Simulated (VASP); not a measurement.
# KMgF3 (Pm-3m) in VASP: single point with PBEsol

Aim: the single point of KMgF3 with PBEsol.

Program: VASP 6.6.1. These are calculated values, not measurements. Logs are shortened: lines on timing, memory, paths and dates and some standing lists are left out, and cuts for length are marked.

### Step 1. The cell of the first run

The structure is cubic, space group Pm-3m (No. 221). The conventional cell has a = 3.991 Å, b = 3.991 Å, c = 3.991 Å, α = 90.00°, β = 90.00°, γ = 90.00°. K (site symmetry m-3m) has 12 F at 2.82 Å and 8 Mg at 3.46 Å within 3.7 Å. Within 2.6 Å of Mg (site symmetry m-3m) lie 6 F at 2.00 Å. F (site symmetry 4/mmm) has 2 Mg at 2.00 Å within 2.6 Å.

### Step 2. Single point, PBEsol

INCAR

```
PREC = Accurate
ENCUT = 600
EDIFF = 1E-6
ISMEAR = 0
SIGMA = 0.05
LREAL = F
LASPH = T
NELM = 120
ALGO = Normal
ISIF = 2
LWAVE = F
LCHARG = F
GGA = PS
NBANDS = 24
GGA_COMPAT = F
```

KPOINTS

```
regular mesh
0
Gamma
  6 6 6
```

POSCAR

```
KMgF3
1.0
    3.9913706845      0.0000000000      0.0000000000
    0.0000000000      3.9913706845      0.0000000000
    0.0000000000      0.0000000000      3.9913706845
K Mg F
1 1 3
Direct
    0.5000000000      0.5000000000      0.5000000000
    0.0000000000      0.0000000000      0.0000000000
    0.5000000000      0.0000000000      0.0000000000
    0.0000000000      0.5000000000      0.0000000000
    0.0000000000      0.0000000000      0.5000000000
```

Potentials or basis: VASP PAW PBE potentials, release 64 (K_sv, Mg, F).

Command:

```bash
> cat potpaw_PBE.64/K_sv/POTCAR potpaw_PBE.64/Mg/POTCAR potpaw_PBE.64/F/POTCAR > POTCAR
> mpirun -np 1 vasp_std > vasp.out
```

OUTCAR:

```text
PREC = Accurate
   ENCUT = 600
   EDIFF = 1E-6
   ISMEAR = 0
   LREAL = F
   LASPH = T
   NELM = 120
   ISIF = 2
   GGA = PS

 ion  position               nearest neighbor table
   1  0.500  0.500  0.500-   3 2.82   4 2.82   5 2.82   3 2.82   4 2.82   3 2.82   5 2.82   3 2.82
                             4 2.82   5 2.82   4 2.82   5 2.82   2 3.46   2 3.46   2 3.46   2 3.46
   2  0.000  0.000  0.000-   3 2.00   4 2.00   5 2.00   5 2.00   4 2.00   3 2.00   1 3.46   1 3.46
                             1 3.46   1 3.46   1 3.46   1 3.46   1 3.46   1 3.46
   3  0.500  0.000  0.000-   2 2.00   2 2.00   1 2.82   1 2.82   1 2.82   1 2.82
   4  0.000  0.500  0.000-   2 2.00   2 2.00   1 2.82   1 2.82   1 2.82   1 2.82
   5  0.000  0.000  0.500-   2 2.00   2 2.00   1 2.82   1 2.82   1 2.82   1 2.82

  LATTYP: Found a simple cubic cell.
 ALAT       =     3.9913706845

  Lattice vectors:

 A1 = (   3.9913706845,   0.0000000000,   0.0000000000)
 A2 = (   0.0000000000,   3.9913706845,   0.0000000000)
 A3 = (   0.0000000000,   0.0000000000,   3.9913706845)

Analysis of symmetry for initial positions (statically):
=====================================================================
 Subroutine PRICEL returns:
 Original cell was already a primitive cell.

 Routine SETGRP: Setting up the symmetry group for a
 simple cubic supercell.

 Subroutine GETGRP returns: Found 48 space group operations
 (whereof 48 operations were pure point group operations)
 out of a pool of 48 trial point group operations.

The static configuration has the point symmetry O_h .

Analysis of symmetry for dynamics (positions and initial velocities):
=====================================================================
 Subroutine PRICEL returns:
 Original cell was already a primitive cell.

 Routine SETGRP: Setting up the symmetry group for a
 simple cubic supercell.

 Subroutine GETGRP returns: Found 48 space group operations
 (whereof 48 operations were pure point group operations)
 out of a pool of 48 trial point group operations.

The dynamic configuration has the point symmetry O_h .

 Subroutine INISYM returns: Found 48 space group operations
 (whereof 48 operations are pure point group operations),
 and found     1 'primitive' translations

----------------------------------------------------------------------------------------

                                     Primitive cell

  volume of cell :      63.5867

  direct lattice vectors                    reciprocal lattice vectors
     3.991370685  0.000000000  0.000000000     0.250540498  0.000000000  0.000000000
     0.000000000  3.991370685  0.000000000     0.000000000  0.250540498  0.000000000
     0.000000000  0.000000000  3.991370685     0.000000000  0.000000000  0.250540498

  length of vectors
     3.991370685  3.991370685  3.991370685     0.250540498  0.250540498  0.250540498

  position of ions in fractional coordinates (direct lattice)
     0.500000000  0.500000000  0.500000000
     0.000000000  0.000000000  0.000000000
     0.500000000  0.000000000  0.000000000
     0.000000000  0.500000000  0.000000000
     0.000000000  0.000000000  0.500000000

  ion indices of the primitive-cell ions
   primitive index   ion index
                 1           1
                 2           2
                 3           3
                 4           4
                 5           5

----------------------------------------------------------------------------------------

 KPOINTS: regular mesh

Automatic generation of k-mesh.
 Grid dimensions read from file:
 generate k-points for:    6    6    6

 Generating k-lattice:

  Cartesian coordinates                     Fractional coordinates (reciprocal lattice)
     0.041756750  0.000000000  0.000000000     0.166666667  0.000000000  0.000000000
     0.000000000  0.041756750  0.000000000     0.000000000  0.166666667  0.000000000
     0.000000000  0.000000000  0.041756750     0.000000000  0.000000000  0.166666667

  Length of vectors
     0.041756750  0.041756750  0.041756750

  Shift w.r.t. Gamma in fractional coordinates (k-lattice)
     0.000000000  0.000000000  0.000000000

 Subroutine IBZKPT returns following result:
 ===========================================

 Found     20 irreducible k-points:

 Following reciprocal coordinates:
            Coordinates               Weight
  0.000000  0.000000  0.000000      1.000000
  0.166667  0.000000  0.000000      6.000000
  0.333333  0.000000  0.000000      6.000000
  0.500000  0.000000  0.000000      3.000000
  0.166667  0.166667  0.000000     12.000000
  0.333333  0.166667  0.000000     24.000000
[... 12 lines left out ...]
  0.500000  0.500000  0.333333      6.000000
  0.500000  0.500000  0.500000      1.000000
   k-points           NKPTS =     20   k-points in BZ     NKDIM =     20   number of bands    NBANDS=     24
   number of dos      NEDOS =    301   number of ions     NIONS =      5
   total plane-waves  NPLWV =  32768
   dimension x,y,z NGX =    32 NGY =   32 NGZ =   32
   dimension x,y,z NGXF=    64 NGYF=   64 NGZF=   64
   ions per type =               1   1   3
   NGX,Y,Z   is equivalent  to a cutoff of  13.33, 13.33, 13.33 a.u.
   NGXF,Y,Z  is equivalent  to a cutoff of  26.66, 26.66, 26.66 a.u.
 SYSTEM =  unknown system
   PREC   = accura    normal or accurate (medium, high low for compatibility)
   ISTART =      0    job   : 0-new  1-cont  2-samecut
   ICHARG =      2    charge: 1-file 2-atom 10-const
   ISPIN  =      1    spin polarized calculation?
   LNONCOLLINEAR =      F non collinear calculations
   LSORBIT =      F    spin-orbit coupling
   LASPH  =      T    aspherical Exc in radial PAW
   ENCUT  =  600.0 eV  44.10 Ry    6.64 a.u.   7.97  7.97  7.97*2*pi/ulx,y,z
   NELM   =    120;   NELMIN=  2; NELMDL= -5     # of ELM steps
   EDIFF  = 0.1E-05   stopping-criterion for ELM
   LREAL  =      F    real-space projection
   EDIFFG = 0.1E-04   stopping-criterion for IOM
   NSW    =      0    number of steps for IOM
   IBRION =     -1    ionic relax: 0-MD 1-quasi-New 2-CG
   NFREE  =      0    steps in history (QN), initial steepest desc. (CG)
   ISIF   =      2    stress and relaxation
   ISYM   =      2    0-nonsym 1-usesym 2-fastsym
   POTIM  = 0.5000    time-step for ionic-motion
   TEBEG  =    0.0;   TEEND  =   0.0 temperature during run
   PSTRESS=    0.0 pullay stress
   NELECT =      32.0000    total number of electrons
   NUPDOWN=      -1.0000    fix difference up-down
   EMIN   =  10.00;   EMAX   =-10.00  energy-range for DOS
   EFERMI =   0.00;   METHOD = LEGACY
   ISMEAR =     0;   SIGMA  =   0.05  broadening in eV -4-tet -1-fermi 0-gaus
   EFERMI_NEDOS =   21; number of points for ismear=-14 and -15
   IALGO  =     38    algorithm
   IMIX   =      4    mixing-type and parameters
     AMIX     =   0.40;   BMIX     =  1.00
     AMIX_MAG =   1.60;   BMIX_MAG =  1.00
  volume/ion in A,a.u.               =      12.72        85.82
  Fermi-wavevector in a.u.,A,eV,Ry     =   1.302175  2.460754 23.070859  1.695660
  Thomas-Fermi vector in A             =   2.433261
   LORBIT       =      0    0 simple, 1 ext, 2 COOP (PROOUT), +10 PAW based schemes
   GGA     = PS    functional components
   LHFCALC =     F    Hartree Fock is set to
   AEXX    =    0.0000 exact exchange contribution
   IVDW    =     0    specifies the selected vdW correction
   LEPSILON=     F    determine dielectric tensor
   LRPA    =     F    only Hartree local field effects (RPA)
 non-spin polarized calculation
 Gauss-broadening in eV      SIGMA  =   0.05
  energy-cutoff  :      600.00
  volume of cell :       63.59
 maximum number of plane-waves:      2176
 NGX is ok and might be reduce to    32

 number of electron      32.0000014 magnetization

 Free energy of the ion-electron system (eV)
  ---------------------------------------------------
  ext. energy  EPLUGINS =         0.00000000
  ---------------------------------------------------
  free energy    TOTEN  =       -25.27037945 eV

  energy without entropy =      -25.27037945  energy(sigma->0) =      -25.27037945

 E-fermi :  -1.4767     XC(G=0):  -9.9231

 val. band max:       -1.7299737483   @ k =   0.5000   0.5000   0.5000
 cond. band min:       5.3643400006   @ k =   0.0000   0.0000   0.0000
 fundamental gap:      7.0943137488
 Fermi energy:        -1.4766813298

 k-point     1 :       0.0000    0.0000    0.0000
  band No.  band energies     occupation
      1     -27.2124      2.00000
      2     -21.7307      2.00000
      3     -21.0657      2.00000
      4     -21.0657      2.00000
      5     -10.7767      2.00000
      6     -10.7767      2.00000
[... 16 lines left out ...]
     23      12.0924      0.00000
     24      14.9456      0.00000

 k-point     2 :       0.1667    0.0000    0.0000
  band No.  band energies     occupation
      1     -27.2051      2.00000
      2     -21.7001      2.00000
      3     -21.1036      2.00000
      4     -21.0635      2.00000
      5     -10.7728      2.00000
      6     -10.7624      2.00000
[... 16 lines left out ...]
     23      12.0861      0.00000
     24      14.8477      0.00000

 k-point     3 :       0.3333    0.0000    0.0000
  band No.  band energies     occupation
      1     -27.1905      2.00000
      2     -21.6253      2.00000
      3     -21.1931      2.00000
      4     -21.0592      2.00000
      5     -10.7651      2.00000
      6     -10.7333      2.00000
[... 16 lines left out ...]
     23      12.0687      0.00000
     24      14.4830      0.00000

 k-point     4 :       0.5000    0.0000    0.0000
  band No.  band energies     occupation
      1     -27.1831      2.00000
      2     -21.5743      2.00000
      3     -21.2515      2.00000
      4     -21.0570      2.00000
      5     -10.7613      2.00000
      6     -10.7186      2.00000
[... 16 lines left out ...]
     23      12.6261      0.00000
     24      13.5523      0.00000

 k-point     5 :       0.1667    0.1667    0.0000
  band No.  band energies     occupation
      1     -27.1984      2.00000
      2     -21.6682      2.00000
      3     -21.1187      2.00000
      4     -21.0821      2.00000
      5     -10.7938      2.00000
      6     -10.7486      2.00000
[... 16 lines left out ...]
     23      12.1223      0.00000
     24      14.2472      0.00000

 k-point     6 :       0.3333    0.1667    0.0000
  band No.  band energies     occupation
      1     -27.1848      2.00000
      2     -21.5893      2.00000
      3     -21.1978      2.00000
      4     -21.0858      2.00000
      5     -10.7966      2.00000
      6     -10.7406      2.00000
[... 16 lines left out ...]
     23      12.1790      0.00000
     24      13.8141      0.00000
[... 271 lines left out ...]
 k-point    17 :       0.3333    0.3333    0.3333
  band No.  band energies     occupation
      1     -27.1601      2.00000
      2     -21.3976      2.00000
      3     -21.2086      2.00000
      4     -21.2086      2.00000
      5     -10.8883      2.00000
      6     -10.8883      2.00000
[... 16 lines left out ...]
     23      13.0530      0.00000
     24      13.7648      0.00000

 k-point    18 :       0.5000    0.3333    0.3333
  band No.  band energies     occupation
      1     -27.1557      2.00000
      2     -21.3351      2.00000
      3     -21.2595      2.00000
      4     -21.2041      2.00000
      5     -10.9132      2.00000
      6     -10.9069      2.00000
[... 16 lines left out ...]
     23      12.4718      0.00000
     24      13.4320      0.00000

 k-point    19 :       0.5000    0.5000    0.3333
  band No.  band energies     occupation
      1     -27.1518      2.00000
      2     -21.2649      2.00000
      3     -21.2569      2.00000
      4     -21.2569      2.00000
      5     -10.9404      2.00000
      6     -10.9404      2.00000
[... 16 lines left out ...]
     23      12.8158      0.00000
     24      12.8158      0.00000

 k-point    20 :       0.5000    0.5000    0.5000
  band No.  band energies     occupation
      1     -27.1482      2.00000
      2     -21.2516      2.00000
      3     -21.2516      2.00000
      4     -21.2516      2.00000
      5     -10.9690      2.00000
      6     -10.9690      2.00000
[... 16 lines left out ...]
     23      13.1815      0.00000
     24      13.1815      0.00000

------------------------ aborting loop because EDIFF is reached ----------------------------------------

  FORCE on cell =-STRESS in cart. coord.  units (eV):
  Direction    XX          YY          ZZ          XY          YZ          ZX
  --------------------------------------------------------------------------------------
  -------------------------------------------------------------------------------------
  Total       -0.1921823     -0.1921823     -0.1921823     -0.0000000      0.0000000     -0.0000000
  in kB       -4.8423688     -4.8423688     -4.8423688     -0.0000000      0.0000000     -0.0000000
  external PRESSURE =      -4.8423688 kB  Pullay stress =       0.0000000 kB

 VOLUME and BASIS-vectors are now :
 -----------------------------------------------------------------------------
  energy-cutoff  :      600.00
  volume of cell :       63.59
      direct lattice vectors                 reciprocal lattice vectors
     3.991370685  0.000000000  0.000000000     0.250540498  0.000000000  0.000000000
     0.000000000  3.991370685  0.000000000     0.000000000  0.250540498  0.000000000
     0.000000000  0.000000000  3.991370685     0.000000000  0.000000000  0.250540498

 POSITION                                       TOTAL-FORCE (eV/Angst)
 -----------------------------------------------------------------------------------
      1.99569      1.99569      1.99569         0.000000      0.000000      0.000000
      0.00000      0.00000      0.00000         0.000000      0.000000      0.000000
      1.99569      0.00000      0.00000         0.000000      0.000000      0.000000
      0.00000      1.99569      0.00000         0.000000      0.000000      0.000000
      0.00000      0.00000      1.99569         0.000000      0.000000      0.000000
 -----------------------------------------------------------------------------------
    total drift:                                0.000000      0.000000     -0.000000

  FREE ENERGIE OF THE ION-ELECTRON SYSTEM (eV)
  ---------------------------------------------------
  free  energy   TOTEN  =       -25.2703794513 eV

  energy  without entropy=      -25.2703794513  energy(sigma->0) =      -25.27037945
```

Wall time 38 s (1 thread of Intel Xeon 8481C, shared host); peak memory 0.19 GiB.

Results:

```yaml
Free_energy: -25.2704 eV
Pressure: -0.5 GPa
Band_gap_on_the_k_mesh: 7.09 eV (least direct gap 7.42 eV)
```

Caveat: the PAW data sets were made with another functional, which shifts forces and pressure a little. A k mesh can miss the band edges.
